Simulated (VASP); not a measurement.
NiPt:

```xyz
4
Lattice="0.0000 0.0000 3.5783 2.7099 0.0000 0.0000 0.0000 5.4199 0.0000" Properties=species:S:1:pos:R:3 pbc="T T T"
Ni    1.3550    1.3550    1.7892
Ni    1.3550    4.0649    1.7892
Pt    0.0000    0.0000    0.0000
Pt    0.0000    2.7099    0.0000
```

Base run:

```yaml
Program: VASP 6.6.1
Functional: LDA
Potentials_or_basis: VASP PAW LDA potentials, release 64 (Ni, Pt)
Cutoff: 600 eV
k_mesh: 7 × 10 × 5
Occupations: fermi-dirac, width 0.1 eV
Spin: collinear spin, ferrimagnetic start
Starting_moments: "[0.6, -0.6, 0.2, 0.2] μB"
```

Its results: pressure -12.4 GPa; net moment 0.00 μB per cell.

Question: The run is repeated on the same cell with these changes: moments at the start from [0.6, -0.6, 0.2, 0.2] to [0.6, 0.6, 0.2, -0.2]. What comes out?

Answer: Pressure -12.0 GPa; net moment 1.11 μB per cell; site moments Ni +0.39; Pt +0.17 μB.

Caveats: the cell stands under tension; the moments typed at the start vanished in this run (at least some runs).

Of two timed runs behind this (LDA single point; inputs of 4 atoms), the shorter needed 3.8 min of wall time and the longer 6 min, on one MPI rank of virtual AMD Turin. Launch command: `mpirun -np 1 vasp_std > vasp.out`. The hosts were shared with other jobs, which can slow a run.
